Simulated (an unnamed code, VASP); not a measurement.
**Si: VASP beside the unnamed code**

File INCAR:

```
SYSTEM = Si
PREC = Accurate
ENCUT = 520
EDIFF = 1E-6
ISMEAR = 0
SIGMA = 0.05
LREAL = .False.
LASPH = .True.
NELM = 150
ALGO = Normal
ISIF = 2
LWAVE = .False.
LCHARG = .False.
ISPIN = 2
MAGMOM = 0 0 0 0 2
LORBIT = 11
LDIPOL = .True.
IDIPOL = 3
DIPOL = 0.5 0.5 0.322
GGA = CA
NBANDS = 22
```

The input KPOINTS:

```
regular mesh
0
Gamma
  7 7 1
  0 0 0
```

The input POSCAR:

```
Si
1.0
    3.8195065206      0.0000000000      0.0000000000
    0.0000000000      3.8195065206      0.0000000000
    0.0000000000      0.0000000000     21.0645252450
Si
5
Direct
    0.0000000000      0.5000000000      0.1898927203
    0.0000000000      0.0000000000      0.2540004780
    0.5000000000      0.0000000000      0.3202822601
    0.5000000000      0.5000000000      0.3828486591
    0.8750000000      0.8750000000      0.4635530652
```

Input for the unnamed code:

```yaml
crystal:
  lattice:
    - [3.8195065206, 0.0, 0.0]
    - [0.0, 3.8195065206, 0.0]
    - [0.0, 0.0, 21.064525245]
  atoms:
    - { symbol: Si, position: [0.0, 0.5, 0.1898927203] }
    - { symbol: Si, position: [0.0, 0.0, 0.254000478] }
    - { symbol: Si, position: [0.5, 0.0, 0.3202822601] }
    - { symbol: Si, position: [0.5, 0.5, 0.3828486591] }
    - { symbol: Si, position: [0.875, 0.875, 0.4635530652], spin: 2.0 }
basis:
  ecutwfc: 420
kpoints:
  mp_grid: { grid: [7, 7, 1] }
hamiltonian:
  xc: lda
  pseudopotentials: { kind: paw, paw: { folder: soft_1 } }
scf:
  occupations: { method: gaussian, width: 0.05 }
output:
  forces: true
  eigenvalues: true
  populations: true
magnetization:
  spin_polarized: true
efield:
  axis: 3
  dipole_correction: true
  ramp_width: 0.04
```

Alike in both runs: task single point; functional LDA; k mesh 7 × 7 × 1; occupations gaussian, width 0.05 eV; collinear spin.

|  | VASP | unnamed code |
| --- | --- | --- |
| version | VASP 6.6.1 | unnamed code |
| potentials or method | VASP PAW LDA potentials, release 64 (Si), cutoff 520 eV | scalar-relativistic, plane waves, PAW |
| valence electrons in the cell | 20 | 20 |

The unnamed code gave:

* gap on the k mesh at the Fermi level (eV): none
* rms of the force components (eV/Å): 0.662
* net moment per atom (μB): 0.00

**Question.** What did VASP give for the same quantities?

**Answer.** gap on the k mesh at the Fermi level (eV): none; rms of the force components (eV/Å): 0.663; net moment per atom (μB): 0.00.

LDA's correlation is that of Perdew and Zunger in VASP and of Perdew and Wang (1992) in the unnamed code. Atom by atom the forces differ by 0.002 eV/Å (rms over components). A gap of «none» marks a metal or a gap that the smearing closes. The unnamed code's warnings: seeded moment not kept.

How long it took:

- unnamed code: 46 s of wall time on 1 thread of an Arm Neoverse V1, started by `dft run input.yaml --threads 1 --pin off --max-ram 3072MiB --backend cpu --events-out ev --progress --plain --runs-dir out`.

Each run was timed once on a host shared with other jobs, which can slow it. A time includes anything else that the run computed. The unnamed code was a development build. These times show the scale of the cost.
